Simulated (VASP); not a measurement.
# Te (Im-3m) in VASP: a series of runs

Runs on Te. Level: PBE. Tasks: electric field gradients.

All numbers are computed with VASP 6.6.1; they aren't measurements. Logs are shortened: lines on timing, memory, paths and dates and some standing lists are left out, and cuts for length are marked.

### 1 The cell of the first run

It takes space group Im-3m (No. 229, cubic). Conventional cell: a = 3.852 Å, b = 3.852 Å, c = 3.852 Å, α = 90.00°, β = 90.00°, γ = 90.00°. Te (site symmetry m-3m) has 14 Te at 3.34 to 3.85 Å within 4.4 Å.

### 2 Electric field gradients, PBE

Input file INCAR:

```
SYSTEM = Te
  PREC = Accurate
  ENCUT = 520
  EDIFF = 1E-8
  ISMEAR = -1
  SIGMA = 0.05
  LREAL = .FALSE.
  LASPH = .TRUE.
  NELM = 100
  ALGO = Normal
  ISIF = 2
  LWAVE = .FALSE.
  LCHARG = .FALSE.
  GGA = PE
  LEFG = .TRUE.
  NBANDS = 9
```

Input file KPOINTS:

```
regular mesh
0
G
  14 14 14
  0 0 0
```

Input file POSCAR:

```
Te
1.0
   -1.9262019357      1.9262019357      1.9262019357
    1.9262019357     -1.9262019357      1.9262019357
    1.9262019357      1.9262019357     -1.9262019357
Te
1
Direct
    0.0000000000      0.0000000000      0.0000000000
```

Potentials or basis: VASP PAW PBE potentials, release 64 (Te).

On the command line:

```sh
> cat potpaw_PBE.64/Te/POTCAR > POTCAR
> mpirun -np 1 vasp_std > vasp.out
```

OUTCAR:

```text
SYSTEM = Te
   PREC = Accurate
   ENCUT = 520
   EDIFF = 1E-8
   ISMEAR = -1
   LREAL = .FALSE.
   LASPH = .TRUE.
   NELM = 100
   ISIF = 2
   GGA = PE

 ion  position               nearest neighbor table
   1  0.000  0.000  0.000-

  LATTYP: Found a body centered cubic cell.
 ALAT       =     3.8524038714

  Lattice vectors:

 A1 = (  -1.9262019357,   1.9262019357,   1.9262019357)
 A2 = (   1.9262019357,  -1.9262019357,   1.9262019357)
 A3 = (   1.9262019357,   1.9262019357,  -1.9262019357)

Analysis of symmetry for initial positions (statically):
=====================================================================
 Subroutine PRICEL returns:
 Original cell was already a primitive cell.

 Routine SETGRP: Setting up the symmetry group for a
 body centered cubic supercell.

 Subroutine GETGRP returns: Found 48 space group operations
 (whereof 48 operations were pure point group operations)
 out of a pool of 48 trial point group operations.

The static configuration has the point symmetry O_h .

Analysis of symmetry for dynamics (positions and initial velocities):
=====================================================================
 Subroutine PRICEL returns:
 Original cell was already a primitive cell.

 Routine SETGRP: Setting up the symmetry group for a
 body centered cubic supercell.

 Subroutine GETGRP returns: Found 48 space group operations
 (whereof 48 operations were pure point group operations)
 out of a pool of 48 trial point group operations.

The dynamic configuration has the point symmetry O_h .

 Subroutine INISYM returns: Found 48 space group operations
 (whereof 48 operations are pure point group operations),
 and found     1 'primitive' translations

----------------------------------------------------------------------------------------

                                     Primitive cell

  volume of cell :      28.5868

  direct lattice vectors                    reciprocal lattice vectors
    -1.926201936  1.926201936  1.926201936     0.000000000  0.259578184  0.259578184
     1.926201936 -1.926201936  1.926201936     0.259578184  0.000000000  0.259578184
     1.926201936  1.926201936 -1.926201936     0.259578184  0.259578184  0.000000000

  length of vectors
     3.336279618  3.336279618  3.336279618     0.367098988  0.367098988  0.367098988

  position of ions in fractional coordinates (direct lattice)
     0.000000000  0.000000000  0.000000000

  ion indices of the primitive-cell ions
   primitive index   ion index
                 1           1

----------------------------------------------------------------------------------------

 KPOINTS: regular mesh

Automatic generation of k-mesh.
 Grid dimensions read from file:
 generate k-points for:   14   14   14

 Generating k-lattice:

  Cartesian coordinates                     Fractional coordinates (reciprocal lattice)
     0.000000000  0.018541299  0.018541299     0.071428571  0.000000000  0.000000000
     0.018541299  0.000000000  0.018541299     0.000000000  0.071428571  0.000000000
     0.018541299  0.018541299  0.000000000     0.000000000  0.000000000  0.071428571

  Length of vectors
     0.026221356  0.026221356  0.026221356

  Shift w.r.t. Gamma in fractional coordinates (k-lattice)
     0.000000000  0.000000000  0.000000000

 Subroutine IBZKPT returns following result:
 ===========================================

 Found    104 irreducible k-points:

 Following reciprocal coordinates:
            Coordinates               Weight
  0.000000  0.000000  0.000000      1.000000
  0.071429  0.000000  0.000000     12.000000
  0.142857  0.000000  0.000000     12.000000
  0.214286  0.000000  0.000000     12.000000
  0.285714  0.000000  0.000000     12.000000
  0.357143  0.000000  0.000000     12.000000
[... 16 lines left out ...]
  0.285714  0.285714  0.000000     24.000000
  0.357143  0.285714  0.000000     24.000000
 [... further k-points ...]
   k-points           NKPTS =    104   k-points in BZ     NKDIM =    104   number of bands    NBANDS=      9
   number of dos      NEDOS =    301   number of ions     NIONS =      1
   total plane-waves  NPLWV =  21952
   dimension x,y,z NGX =    28 NGY =   28 NGZ =   28
   dimension x,y,z NGXF=    56 NGYF=   56 NGZF=   56
   ions per type =               1
   NGX,Y,Z   is equivalent  to a cutoff of  13.95, 13.95, 13.95 a.u.
   NGXF,Y,Z  is equivalent  to a cutoff of  27.90, 27.90, 27.90 a.u.
 SYSTEM =  Te
   PREC   = accura    normal or accurate (medium, high low for compatibility)
   ISTART =      0    job   : 0-new  1-cont  2-samecut
   ICHARG =      2    charge: 1-file 2-atom 10-const
   ISPIN  =      1    spin polarized calculation?
   LNONCOLLINEAR =      F non collinear calculations
   LSORBIT =      F    spin-orbit coupling
   LASPH  =      T    aspherical Exc in radial PAW
   ENCUT  =  520.0 eV  38.22 Ry    6.18 a.u.   6.20  6.20  6.20*2*pi/ulx,y,z
   NELM   =    100;   NELMIN=  2; NELMDL= -5     # of ELM steps
   EDIFF  = 0.1E-07   stopping-criterion for ELM
   LREAL  =      F    real-space projection
   EDIFFG = 0.1E-06   stopping-criterion for IOM
   NSW    =      0    number of steps for IOM
   IBRION =     -1    ionic relax: 0-MD 1-quasi-New 2-CG
   NFREE  =      0    steps in history (QN), initial steepest desc. (CG)
   ISIF   =      2    stress and relaxation
   ISYM   =      2    0-nonsym 1-usesym 2-fastsym
   POTIM  = 0.5000    time-step for ionic-motion
   TEBEG  =    0.0;   TEEND  =   0.0 temperature during run
   PSTRESS=    0.0 pullay stress
   NELECT =       6.0000    total number of electrons
   NUPDOWN=      -1.0000    fix difference up-down
   EMIN   =  10.00;   EMAX   =-10.00  energy-range for DOS
   EFERMI =   0.00;   METHOD = LEGACY
   ISMEAR =    -1;   SIGMA  =   0.05  broadening in eV -4-tet -1-fermi 0-gaus
   EFERMI_NEDOS =   21; number of points for ismear=-14 and -15
   IALGO  =     38    algorithm
   IMIX   =      4    mixing-type and parameters
     AMIX     =   0.40;   BMIX     =  1.00
     AMIX_MAG =   1.60;   BMIX_MAG =  1.00
  volume/ion in A,a.u.               =      28.59       192.91
  Fermi-wavevector in a.u.,A,eV,Ry     =   0.972904  1.838522 12.878495  0.946543
  Thomas-Fermi vector in A             =   2.103241
   LORBIT       =      0    0 simple, 1 ext, 2 COOP (PROOUT), +10 PAW based schemes
   GGA     = PE    functional components
   LHFCALC =     F    Hartree Fock is set to
   AEXX    =    0.0000 exact exchange contribution
   IVDW    =     0    specifies the selected vdW correction
   LEPSILON=     F    determine dielectric tensor
   LRPA    =     F    only Hartree local field effects (RPA)
 non-spin polarized calculation
  energy-cutoff  :      520.00
  volume of cell :       28.59
 maximum number of plane-waves:       784
 NGX is ok and might be reduce to    28
   NGX = 13   NGY = 13   NGZ = 13

 number of electron       6.0000000 magnetization

 Free energy of the ion-electron system (eV)
  ---------------------------------------------------
  ext. energy  EPLUGINS =         0.00000000
  ---------------------------------------------------
  free energy    TOTEN  =        -2.83773409 eV

  energy without entropy =       -2.83099937  energy(sigma->0) =       -2.83436673

 E-fermi :   7.7345     XC(G=0): -10.0580

 val. band max:        7.7046625926   @ k =   0.3571   0.0714   0.0000
 cond. band min:       7.7698880827   @ k =  -0.4286  -0.4286   0.2143
 fundamental gap:      0.0652254901
 Fermi energy:         7.7345105704

 k-point     1 :       0.0000    0.0000    0.0000
  band No.  band energies     occupation
      1      -6.0411      2.00000
      2      10.7436      0.00000
      3      10.7436      0.00000
      4      10.7436      0.00000
      5      17.5444      0.00000
      6      17.6542      0.00000
      7      17.6542      0.00000
      8      17.6542      0.00000
      9      19.7027      0.00000

 k-point     2 :       0.0714    0.0000    0.0000
  band No.  band energies     occupation
      1      -5.9491      2.00000
      2      10.0863      0.00000
      3      10.5120      0.00000
      4      10.6974      0.00000
      5      17.1323      0.00000
      6      17.1567      0.00000
      7      18.0432      0.00000
      8      18.1448      0.00000
      9      18.9188      0.00000
[... 253 lines left out ...]
 k-point    24 :       0.3571    0.2857    0.0000
  band No.  band energies     occupation
      1      -2.5395      2.00000
      2       3.1164      2.00000
      3       4.0971      2.00000
      4       8.6986      0.00000
      5      15.2488      0.00000
      6      17.6746      0.00000
      7      18.5492      0.00000
      8      21.5705      0.00000
      9      23.5146      0.00000

 [... further k-points ...]

------------------------ aborting loop because EDIFF is reached ----------------------------------------

  FORCE on cell =-STRESS in cart. coord.  units (eV):
  Direction    XX          YY          ZZ          XY          YZ          ZX
  --------------------------------------------------------------------------------------
  -------------------------------------------------------------------------------------
  Total       -0.0102705     -0.0102705     -0.0102705      0.0000000     -0.0000000     -0.0000000
  in kB       -0.5756215     -0.5756215     -0.5756215      0.0000000     -0.0000000     -0.0000000
  external PRESSURE =      -0.5756215 kB  Pullay stress =       0.0000000 kB

 VOLUME and BASIS-vectors are now :
 -----------------------------------------------------------------------------
  energy-cutoff  :      520.00
  volume of cell :       28.59
      direct lattice vectors                 reciprocal lattice vectors
    -1.926201936  1.926201936  1.926201936     0.000000000  0.259578184  0.259578184
     1.926201936 -1.926201936  1.926201936     0.259578184  0.000000000  0.259578184
     1.926201936  1.926201936 -1.926201936     0.259578184  0.259578184  0.000000000

 POSITION                                       TOTAL-FORCE (eV/Angst)
 -----------------------------------------------------------------------------------
      0.00000      0.00000      0.00000         0.000000      0.000000      0.000000
 -----------------------------------------------------------------------------------
    total drift:                               -0.000000      0.000000      0.000000

  FREE ENERGIE OF THE ION-ELECTRON SYSTEM (eV)
  ---------------------------------------------------
  free  energy   TOTEN  =        -2.8377340896 eV

  energy  without entropy=       -2.8309993712  energy(sigma->0) =       -2.83436673

 Electric field gradients (V/A^2)
---------------------------------------------------------------------
 ion       V_xx      V_yy      V_zz      V_xy      V_xz      V_yz
---------------------------------------------------------------------
   1      -0.000    -0.000    -0.000     0.000     0.000     0.000
---------------------------------------------------------------------

 Electric field gradients after diagonalization (V/A^2)
 (convention: |V_zz| > |V_xx| > |V_yy|)
----------------------------------------------------------------------
 ion       V_xx      V_yy      V_zz     asymmetry (V_yy - V_xx)/ V_zz
----------------------------------------------------------------------
   1      -0.000    -0.000     0.000       0.000
----------------------------------------------------------------------

           NMR quadrupolar parameters

 Cq : quadrupolar parameter    Cq=e*Q*V_zz/h
 eta: asymmetry parameters     (V_yy - V_xx)/ V_zz
 Q  : nuclear electric quadrupole moment in mb (millibarn)
----------------------------------------------------------------------
 ion       Cq(MHz)       eta       Q (mb)
----------------------------------------------------------------------
   1       0.000       0.000       1.000
----------------------------------------------------------------------
```

Wall time 11 s (1 thread of Intel Xeon 6975P-C (Granite Rapids), shared host); peak memory 0.17 GiB.

Results:

- Free energy: -2.8377 eV
- Pressure: -0.1 GPa
- Band gap on the k mesh: zero (band 3 reaches 10.74 eV, above the bottom of band 4 at 4.86 eV)

Caveat: without QUAD_EFG the Cq values of the log hold for a quadrupole moment of 1 mb, not for the nuclei; spin-orbit coupling is left out, which moves the levels of the heavy elements.

(Continued in part 2 of 2.)
